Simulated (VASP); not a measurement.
A run of VASP 6.6.1 is set up as follows.

Contents of INCAR:

```
PREC     = Accurate       # precision mode
ENCUT    = 400            # plane-wave cutoff, eV
EDIFF    = 1E-6           # SCF threshold, eV
ISMEAR   = -1             # smearing method
SIGMA    = 0.05           # smearing width, eV
LREAL    = F              # projectors in reciprocal space
LASPH    = T              # aspherical terms in the spheres
NELM     = 120            # most SCF steps
ALGO     = Normal         # electronic algorithm
ISIF     = 2              # what is computed and relaxed
LWAVE    = F              # write WAVECAR
LCHARG   = T              # write CHGCAR
LDIPOL   = T            
IDIPOL   = 3            
DIPOL    = 0.5 0.5 0.500
GGA      = PE             # functional
LELF     = T              # ELF
LVHAR    = T            
LVACPOTAV= T            
NBANDS   = 11             # bands
GGA_COMPAT= F            
NELMDL   = -8
```

File KPOINTS:

```
regular mesh
0
Gamma
  18 18 1
```

The input POSCAR:

```
Pt
1.0
    2.4764674790      0.0000000000      0.0000000000
   -1.2382337395      2.1446837484      0.0000000000
    0.0000000000      0.0000000000     16.0000000000
Pt
1
Direct
    0.0000000000      0.0000000000      0.5000000000
```

Potentials or basis: VASP PAW PBE potentials, release 64 (Pt).

Run with:

```console
$ cat potpaw_PBE.64/Pt/POTCAR > POTCAR
$ mpirun -np 1 vasp_std > vasp.out
```

What does it give for the band gap on the k mesh?

Zero (bands 5 and 6 overlap by 2.35 eV).

Caveat: the cell differs from its parent crystal (plane stretched by 0.95); spin-orbit coupling is left out, which moves the levels of the heavy elements.

Time and hardware: the PBE single point behind this took 19 s of wall time on one MPI rank of Intel Xeon 8481C. The host was shared with other jobs, which can slow a run.
